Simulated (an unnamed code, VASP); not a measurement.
# W: VASP beside the unnamed code

Contents of INCAR:

```
  PREC = Accurate
  ENCUT = 520
  EDIFF = 1E-6
  ISMEAR = 0
  SIGMA = 0.15
  LREAL = False
  LASPH = True
  NELM = 80
  ALGO = Fast
  ISIF = 2
  LWAVE = False
  LCHARG = True
  GGA = PS
  LVHAR = True
  NBANDS = 36
  KPAR = 4
```

File KPOINTS:

```
regular mesh
0
Gamma
  23 23 7
```

The input POSCAR:

```
W
1.0
   -1.5771801388      1.5771801388     -1.5771801388
   -1.5771801388     -1.5771801388      1.5771801388
    0.0000000000     10.5513612421     10.5513612421
W
4
Direct
    0.0000000000      0.0000000000      0.5231676140
    0.5000000000      0.5000000000      0.0747382306
    0.0000000000      0.0000000000      0.2242146917
    0.5000000000      0.5000000000      0.3736911529
```

Input for the unnamed code:

```yaml
crystal:
  lattice:
    - [-1.5771801388, 1.5771801388, -1.5771801388]
    - [-1.5771801388, -1.5771801388, 1.5771801388]
    - [0.0, 10.5513612421, 10.5513612421]
  atoms:
    - { symbol: W, position: [0.0, 0.0, 0.523167614] }
    - { symbol: W, position: [0.5, 0.5, 0.0747382306] }
    - { symbol: W, position: [0.0, 0.0, 0.2242146917] }
    - { symbol: W, position: [0.5, 0.5, 0.3736911529] }
basis:
  ecutwfc: 420
kpoints:
  mp_grid: { grid: [23, 23, 7] }
hamiltonian:
  xc: pbesol
scf:
  occupations: { method: gaussian, width: 0.15 }
output:
  forces: true
  stress: true
  eigenvalues: true
```

Alike in both runs: task single point; functional PBEsol; k mesh 23 × 23 × 7; occupations gaussian, width 0.15 eV; no spin polarisation.

```csv
,VASP,unnamed code
version,VASP 6.6.1,unnamed code
potentials or method,"VASP PAW PBE potentials, release 64 (W_sv)","scalar-relativistic, plane waves, PAW"
plane-wave cutoff (eV),520,420
valence electrons in the cell,56,56
```

VASP gave:

```
gap on the k mesh at the Fermi level (eV) : none
rms of the force components (eV/Å)        : 0.389
```

**Question.** Which values does the unnamed code return?

**Answer.** gap on the k mesh at the Fermi level (eV): none; rms of the force components (eV/Å): 0.395.

VASP's potentials were made for PBE, not for PBEsol. Atom by atom the forces differ by 0.012 eV/Å (rms over components). A gap of «none» marks a metal or a gap that the smearing closes. With one functional, cell and mesh, what is left measures potentials, basis and numerics.

Spin-orbit coupling is off throughout.

Time and hardware:

|  | VASP | unnamed code |
| --- | --- | --- |
| wall time | not given | 56 s |
| run on | 4 cores (one MPI rank each) | 2 threads |
| processor | virtual AMD Turin | Arm Neoverse V1 |
| launch command | `mpirun -np 4 vasp_std > vasp.out` | `dft run input.yaml --threads 2 --pin off --max-ram 5120MiB --backend cpu --events-out ev --progress --plain --runs-dir out` |

Each time is that of a single run on a shared host, so it is rough. A time includes anything else that the run computed. The unnamed code was a development build.
